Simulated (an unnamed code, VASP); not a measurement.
## Ta2Si3 in VASP and in the unnamed code

```
CELL_PARAMETERS angstrom
4.54920 -1.80972 0.01000
4.54920 1.80972 0.01000
-1.65038 0.00000 4.89894
ATOMIC_POSITIONS crystal
Ta 0.37812 0.37812 0.20640
Ta 0.62188 0.62188 0.79360
Si 0.00000 0.00000 0.00000
Si 0.31123 0.31123 0.66386
Si 0.68877 0.68877 0.33614
```

Change from the starting cell: the structure that the rattled cell fell into.

Alike in both runs: functional PBE; k mesh 12 × 12 × 8; occupations gaussian, width 0.1 eV; no spin polarisation.

The unnamed code relaxed the structure, and its values are those at the end. VASP's run is a single point on that final structure, the one shown.

```csv
,VASP,unnamed code
version,VASP 6.6.1,unnamed code
potentials or method,"VASP PAW PBE potentials, release 64 (Ta_pv, Si)","scalar-relativistic, plane waves, PAW"
plane-wave cutoff (eV),500,420
valence electrons in the cell,34,38
```

|  | VASP | unnamed code | unnamed code less VASP |
| --- | --- | --- | --- |
| gap on the k mesh at the Fermi level (eV) | none | none | - |
| pressure (GPa) | 0.1 | 0.0 | -0.07 |
| rms of the force components (eV/Å) | 0.004 | 0.001 | -0.0034 |

A gap of «none» marks a metal or a gap that the smearing closes. The functional is the same, so the differences come from potentials, cutoffs and numerics. VASP's potentials hold 34 valence electrons a cell and the unnamed code's 38, so a difference there can come from the potentials and not from the codes.

Spin-orbit coupling is off throughout.

Time and hardware:

- unnamed code: 135 s of wall time on 1 thread of an Arm Neoverse V2, started by `dft run input.yaml --threads 1 --pin off --max-ram 2560MiB --backend cpu --events-out ev --progress --plain --runs-dir out`.

Each run was timed once on a host shared with other jobs, which can slow it. The unnamed code's time covers its whole relaxation, of 5 steps. The unnamed code was a development build.
